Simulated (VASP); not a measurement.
# Hf3ZrTe8 (C2/m) in VASP: relaxation of cell and atoms with PBE

Aim: the relaxation of cell and atoms of Hf3ZrTe8 with PBE.

All numbers are computed with VASP 6.6.1; they aren't measurements. Logs are shortened: lines on timing, memory, paths and dates and some standing lists are left out, and cuts for length are marked.

## 1. The cell of the first run

The structure is monoclinic, space group C2/m (No. 12). Conventional cell: a = 14.318 Å, b = 7.954 Å, c = 6.890 Å, α = 90.00°, β = 90.03°, γ = 90.00°. Within 3.8 Å of Zr (site symmetry 2/m) lie 6 Te at 2.92 Å. Within 3.8 Å of Hf (site symmetry 2/m) lie 6 Te at 2.90 Å. Within 3.8 Å of Hf (site symmetry 2) lie 6 Te at 2.90 Å. Within 3.8 Å of Te (site symmetry m) lie 3 Hf at 2.90 Å. Within 3.8 Å of Te (site symmetry m) lie 2 Hf at 2.90 Å and 1 Zr at 2.92 Å. Within 3.8 Å of Te (site symmetry 1) lie 2 Hf at 2.90 Å and 1 Zr at 2.92 Å.

## 2. Relaxation of cell and atoms, PBE

File INCAR:

```
SYSTEM = Hf3ZrTe8
ALGO = Normal
EDIFF = 1E-6
EDIFFG = -0.01
ENCUT = 600
GGA = PE
IBRION = 2
ISIF = 3
ISMEAR = 0
KPAR = 4
LASPH = .TRUE.
LCHARG = .FALSE.
LREAL = .FALSE.
LWAVE = .FALSE.
NELM = 60
NSW = 100
PREC = Accurate
SIGMA = 0.1
```

File KPOINTS:

```
k-points
0
G
  6 6 6
  0 0 0
```

File POSCAR:

```
Hf3ZrTe8
1.0
    7.1590171000     -3.9768899000      0.0000000000
    7.1590171000      3.9768899000      0.0000000000
   -0.0040156000      0.0000000000      6.8903381000
Zr Hf Te
1 3 8
Direct
    0.5000000000      0.5000000000      0.0000000000
    0.0000000000      0.0000000000      0.0000000000
    0.7495270000      0.2504730000      0.5000000000
    0.2504730000      0.7495270000      0.5000000000
    0.1236420000      0.1236420000      0.3331850000
    0.6244140000      0.6244140000      0.3355180000
    0.8758560000      0.3727610000      0.8322540000
    0.3727610000      0.8758560000      0.8322540000
    0.1241440000      0.6272390000      0.1677460000
    0.6272390000      0.1241440000      0.1677460000
    0.8763580000      0.8763580000      0.6668150000
    0.3755860000      0.3755860000      0.6644820000
```

Potentials or basis: VASP PAW PBE potentials, release 64 (Zr_sv, Hf_pv, Te).

Command:

```
$ cat potpaw_PBE.64/Zr_sv/POTCAR potpaw_PBE.64/Hf_pv/POTCAR potpaw_PBE.64/Te/POTCAR > POTCAR
$ mpirun -np 4 vasp_std > vasp.out
```

OUTCAR:

```text
SYSTEM = Hf3ZrTe8
   EDIFF = 1E-6
   EDIFFG = -0.01
   ENCUT = 600
   GGA = PE
   IBRION = 2
   ISIF = 3
   ISMEAR = 0
   LASPH = .TRUE.
   LREAL = .FALSE.
   NELM = 60
   NSW = 100
   PREC = Accurate

 ion  position               nearest neighbor table
   1  0.500  0.500  0.000-   7 2.92   8 2.92   9 2.92  10 2.92   6 2.92  12 2.92
   2  0.000  0.000  0.000-   5 2.90  11 2.90   8 2.90   9 2.90  10 2.90   7 2.90
   3  0.750  0.250  0.500-   6 2.90  12 2.90  10 2.90   7 2.90  11 2.90   5 2.90
   4  0.250  0.750  0.500-   6 2.90  12 2.90   9 2.90   8 2.90  11 2.90   5 2.90
   5  0.124  0.124  0.333-   2 2.90   3 2.90   4 2.90
   6  0.624  0.624  0.336-   3 2.90   4 2.90   1 2.92
   7  0.876  0.373  0.832-   3 2.90   2 2.90   1 2.92
   8  0.373  0.876  0.832-   4 2.90   2 2.90   1 2.92
   9  0.124  0.627  0.168-   4 2.90   2 2.90   1 2.92
  10  0.627  0.124  0.168-   3 2.90   2 2.90   1 2.92
  11  0.876  0.876  0.667-   2 2.90   3 2.90   4 2.90
  12  0.376  0.376  0.664-   3 2.90   4 2.90   1 2.92

  LATTYP: Found a base centered monoclinic cell.
 ALAT       =    14.3180342000
 B/A-ratio  =     0.5555078085
 C/A-ratio  =     0.4812350057
 COS(beta)  =    -0.0005827870

  Lattice vectors:

 A1 = (   7.1590171000,  -3.9768899000,   0.0000000000)
 A2 = (   7.1590171000,   3.9768899000,   0.0000000000)
 A3 = (  -0.0040156000,   0.0000000000,   6.8903381000)

Analysis of symmetry for initial positions (statically):
=====================================================================
 Subroutine PRICEL returns:
 Original cell was already a primitive cell.

 Routine SETGRP: Setting up the symmetry group for a
 base centered monoclinic supercell.

 Subroutine GETGRP returns: Found  4 space group operations
 (whereof  4 operations were pure point group operations)
 out of a pool of  4 trial point group operations.

The static configuration has the point symmetry C_2h.

Analysis of symmetry for dynamics (positions and initial velocities):
=====================================================================
 Subroutine PRICEL returns:
 Original cell was already a primitive cell.

 Routine SETGRP: Setting up the symmetry group for a
 base centered monoclinic supercell.

 Subroutine GETGRP returns: Found  4 space group operations
 (whereof  4 operations were pure point group operations)
 out of a pool of  4 trial point group operations.

The dynamic configuration has the point symmetry C_2h.

 Subroutine INISYM returns: Found  4 space group operations
 (whereof  4 operations are pure point group operations),
 and found     1 'primitive' translations

----------------------------------------------------------------------------------------

                                     Primitive cell

  volume of cell :     392.3444

  direct lattice vectors                    reciprocal lattice vectors
     7.159017100 -3.976889900  0.000000000     0.069841990 -0.125726387  0.000040703
     7.159017100  3.976889900  0.000000000     0.069841990  0.125726387  0.000040703
    -0.004015600  0.000000000  6.890338100     0.000000000  0.000000000  0.145130759

  length of vectors
     8.189455361  8.189455361  6.890339270     0.143822911  0.143822911  0.145130759

  position of ions in fractional coordinates (direct lattice)
     0.500000000  0.500000000  0.000000000
     0.000000000  0.000000000  0.000000000
     0.749527000  0.250473000  0.500000000
     0.250473000  0.749527000  0.500000000
     0.123642000  0.123642000  0.333185000
     0.624414000  0.624414000  0.335518000
     0.875856000  0.372761000  0.832254000
     0.372761000  0.875856000  0.832254000
     0.124144000  0.627239000  0.167746000
     0.627239000  0.124144000  0.167746000
     0.876358000  0.876358000  0.666815000
     0.375586000  0.375586000  0.664482000

  ion indices of the primitive-cell ions
   primitive index   ion index
                 1           1
                 2           2
                 3           3
                 4           4
                 5           5
                 6           6
                 7           7
                 8           8
                 9           9
                10          10
                11          11
                12          12

----------------------------------------------------------------------------------------

 KPOINTS: k-points

Automatic generation of k-mesh.
 Grid dimensions read from file:
 generate k-points for:    6    6    6

 Generating k-lattice:

  Cartesian coordinates                     Fractional coordinates (reciprocal lattice)
     0.011640332 -0.020954398  0.000006784     0.166666667  0.000000000  0.000000000
     0.011640332  0.020954398  0.000006784     0.000000000  0.166666667  0.000000000
     0.000000000  0.000000000  0.024188460     0.000000000  0.000000000  0.166666667

  Length of vectors
     0.023970485  0.023970485  0.024188460

  Shift w.r.t. Gamma in fractional coordinates (k-lattice)
     0.000000000  0.000000000  0.000000000

 Subroutine IBZKPT returns following result:
 ===========================================

 Found     68 irreducible k-points:

 Following reciprocal coordinates:
            Coordinates               Weight
  0.000000  0.000000  0.000000      1.000000
  0.166667 -0.000000  0.000000      4.000000
  0.333333 -0.000000  0.000000      4.000000
  0.500000  0.000000  0.000000      2.000000
  0.166667  0.166667  0.000000      2.000000
  0.333333  0.166667  0.000000      4.000000
[... 16 lines left out ...]
 -0.333333  0.166667  0.166667      4.000000
 -0.166667  0.166667  0.166667      4.000000
 [... further k-points ...]
   k-points           NKPTS =     68   k-points in BZ     NKDIM =     68   number of bands    NBANDS=     54
   number of dos      NEDOS =    301   number of ions     NIONS =     12
   total plane-waves  NPLWV = 274400
   dimension x,y,z NGX =    70 NGY =   70 NGZ =   56
   dimension x,y,z NGXF=   140 NGYF=  140 NGZF=  112
   ions per type =               1   3   8
   NGX,Y,Z   is equivalent  to a cutoff of  14.21, 14.21, 13.51 a.u.
   NGXF,Y,Z  is equivalent  to a cutoff of  28.42, 28.42, 27.02 a.u.
 SYSTEM =  Hf3ZrTe8
   PREC   = accura    normal or accurate (medium, high low for compatibility)
   ISTART =      0    job   : 0-new  1-cont  2-samecut
   ICHARG =      2    charge: 1-file 2-atom 10-const
   ISPIN  =      1    spin polarized calculation?
   LNONCOLLINEAR =      F non collinear calculations
   LSORBIT =      F    spin-orbit coupling
   LASPH  =      T    aspherical Exc in radial PAW
   ENCUT  =  600.0 eV  44.10 Ry    6.64 a.u.  16.36 16.36 13.76*2*pi/ulx,y,z
   NELM   =     60;   NELMIN=  2; NELMDL= -5     # of ELM steps
   EDIFF  = 0.1E-05   stopping-criterion for ELM
   LREAL  =      F    real-space projection
   EDIFFG = -.1E-01   stopping-criterion for IOM
   NSW    =    100    number of steps for IOM
   IBRION =      2    ionic relax: 0-MD 1-quasi-New 2-CG
   NFREE  =      1    steps in history (QN), initial steepest desc. (CG)
   ISIF   =      3    stress and relaxation
   ISYM   =      2    0-nonsym 1-usesym 2-fastsym
   POTIM  = 0.5000    time-step for ionic-motion
   TEBEG  =    0.0;   TEEND  =   0.0 temperature during run
   PSTRESS=    0.0 pullay stress
   NELECT =      90.0000    total number of electrons
   NUPDOWN=      -1.0000    fix difference up-down
   EMIN   =  10.00;   EMAX   =-10.00  energy-range for DOS
   EFERMI =   0.00;   METHOD = LEGACY
   ISMEAR =     0;   SIGMA  =   0.10  broadening in eV -4-tet -1-fermi 0-gaus
   EFERMI_NEDOS =   21; number of points for ismear=-14 and -15
   IALGO  =     38    algorithm
   IMIX   =      4    mixing-type and parameters
     AMIX     =   0.40;   BMIX     =  1.00
     AMIX_MAG =   1.60;   BMIX_MAG =  1.00
  volume/ion in A,a.u.               =      32.70       220.64
  Fermi-wavevector in a.u.,A,eV,Ry     =   1.002151  1.893791 13.664422  1.004307
  Thomas-Fermi vector in A             =   2.134620
   LORBIT       =      0    0 simple, 1 ext, 2 COOP (PROOUT), +10 PAW based schemes
   GGA     = PE    functional components
   LHFCALC =     F    Hartree Fock is set to
   AEXX    =    0.0000 exact exchange contribution
   IVDW    =     0    specifies the selected vdW correction
   LEPSILON=     F    determine dielectric tensor
   LRPA    =     F    only Hartree local field effects (RPA)
 conjugate gradient relaxation of ions
 non-spin polarized calculation
 Gauss-broadening in eV      SIGMA  =   0.10
  energy-cutoff  :      600.00
  volume of cell :      392.34
 maximum number of plane-waves:     13162
 NGX is ok and might be reduce to    70
   NGX = 33   NGY = 33   NGZ = 27

--------------------------------------- Ionic step        1  -------------------------------------------

 number of electron      90.0000000 magnetization

 Free energy of the ion-electron system (eV)
  ---------------------------------------------------
  ext. energy  EPLUGINS =         0.00000000
  ---------------------------------------------------
  free energy    TOTEN  =       -73.56179956 eV

  energy without entropy =      -73.54593496  energy(sigma->0) =      -73.55386726

------------------------ aborting loop because EDIFF is reached ----------------------------------------

  FORCE on cell =-STRESS in cart. coord.  units (eV):
  Direction    XX          YY          ZZ          XY          YZ          ZX
  --------------------------------------------------------------------------------------
  -------------------------------------------------------------------------------------
  Total       -0.2266677     -0.3257937     -0.2832077      0.0000000      0.0000000      0.0248291
  in kB       -0.9256200     -1.3304107     -1.1565067      0.0000000      0.0000000      0.1013922
  external PRESSURE =      -1.1375125 kB  Pullay stress =       0.0000000 kB
[... 261 lines left out ...]
  energy  without entropy=      -73.5461720459  energy(sigma->0) =      -73.55415069

--------------------------------------- Ionic step        7  -------------------------------------------

 number of electron      90.0000000 magnetization

 Free energy of the ion-electron system (eV)
  ---------------------------------------------------
  ext. energy  EPLUGINS =         0.00000000
  ---------------------------------------------------
  free energy    TOTEN  =       -73.56220278 eV

  energy without entropy =      -73.54615096  energy(sigma->0) =      -73.55417687

 E-fermi :   4.9210     XC(G=0):  -9.1178

 val. band max:        4.9181618502   @ k =   0.0000   0.0000   0.1667
 cond. band min:       4.9283993553   @ k =   0.1667  -0.0000   0.5000
 fundamental gap:      0.0102375051
 Fermi energy:         4.9210406844

 k-point     1 :       0.0000    0.0000    0.0000
  band No.  band energies     occupation
      1     -44.8347      2.00000
      2     -26.7303      2.00000
      3     -26.7261      2.00000
      4     -26.7019      2.00000
      5     -26.6973      2.00000
      6     -26.6832      2.00000
[... 1357 lines left out ...]
     53       6.7324      0.00000
     54       6.9714      0.00000

 [... further k-points ...]

------------------------ aborting loop because EDIFF is reached ----------------------------------------

  FORCE on cell =-STRESS in cart. coord.  units (eV):
  Direction    XX          YY          ZZ          XY          YZ          ZX
  --------------------------------------------------------------------------------------
  -------------------------------------------------------------------------------------
  Total        0.0405652     -0.0242788     -0.0164027      0.0000000      0.0000000     -0.0066904
  in kB        0.1659789     -0.0993405     -0.0671143      0.0000000      0.0000000     -0.0273749
  external PRESSURE =      -0.0001587 kB  Pullay stress =       0.0000000 kB
[... 27 lines left out ...]
  FREE ENERGIE OF THE ION-ELECTRON SYSTEM (eV)
  ---------------------------------------------------
  free  energy   TOTEN  =       -73.5622027813 eV

  energy  without entropy=      -73.5461509588  energy(sigma->0) =      -73.55417687

 reached required accuracy - stopping structural energy minimisation
```

Run time: 24 min. Hardware: 4 MPI ranks of Intel Xeon 6975P-C (Granite Rapids), shared host; peak memory 1.8 GiB.

Results:

* Free energy: -73.5622 eV
* Relaxed volume: 32.63 Å³/atom
* Relaxed cell: a = 8.186 Å, b = 8.186 Å, c = 6.885 Å, α = 90.02°, β = 90.02°, γ = 58.07°
* Space group after relaxing (to 0.1 Å): C2/m (No. 12)
* Energy gained by relaxing: 0.0 meV/atom
* Ionic steps: 7
* Pressure after relaxing: 0.0 GPa
* Largest force after relaxing: 0.010 eV/Å
* Band gap on the k mesh: zero (bands 45 and 46 overlap by 0.53 eV)

Forces in eV/Å, atoms in the order of the input:
```
Zr   0.000  0.000  0.000
Hf   0.000  0.000  0.000
Hf   0.000  0.000  0.000
Hf   0.000  0.000  0.000
Te   0.000  0.000 -0.001
Te   0.006  0.000  0.008
Te   0.006 -0.007 -0.004
Te   0.006  0.007 -0.004
Te  -0.006  0.007  0.004
Te  -0.006 -0.007  0.004
Te   0.000  0.000  0.001
Te  -0.006  0.000 -0.008
```

The path:
```
step  energy change (eV)  largest force (eV/Å)  pressure (GPa)  volume (Å³)
   1              0.0000                0.0236           -0.11       392.34
   2             -0.0001                0.0287            0.10       391.03
   3             -0.0003                0.0161            0.01       391.59
   4             -0.0003                0.0157            0.01       391.61
   5             -0.0003                0.0146           -0.01       391.72
   6             -0.0003                0.0155            0.00       391.63
   7             -0.0004                0.0099            0.00       391.57
```

Final structure:
```
Zr Hf Te
1.0
     7.15705   -3.97315    0.00054
     7.15705    3.97315    0.00054
    -0.00350    0.00000    6.88512
Zr Hf Te
1 3 8
Direct
  0.50000 0.50000 0.00000
  0.00000 0.00000 0.00000
  0.74953 0.25047 0.50000
  0.25047 0.74953 0.50000
  0.12360 0.12360 0.33319
  0.62442 0.62442 0.33566
  0.87597 0.37266 0.83220
  0.37266 0.87597 0.83220
  0.12403 0.62734 0.16780
  0.62734 0.12403 0.16780
  0.87640 0.87640 0.66681
  0.37558 0.37558 0.66434
```

Caveat: spin-orbit coupling is left out, which moves the levels of the heavy elements.
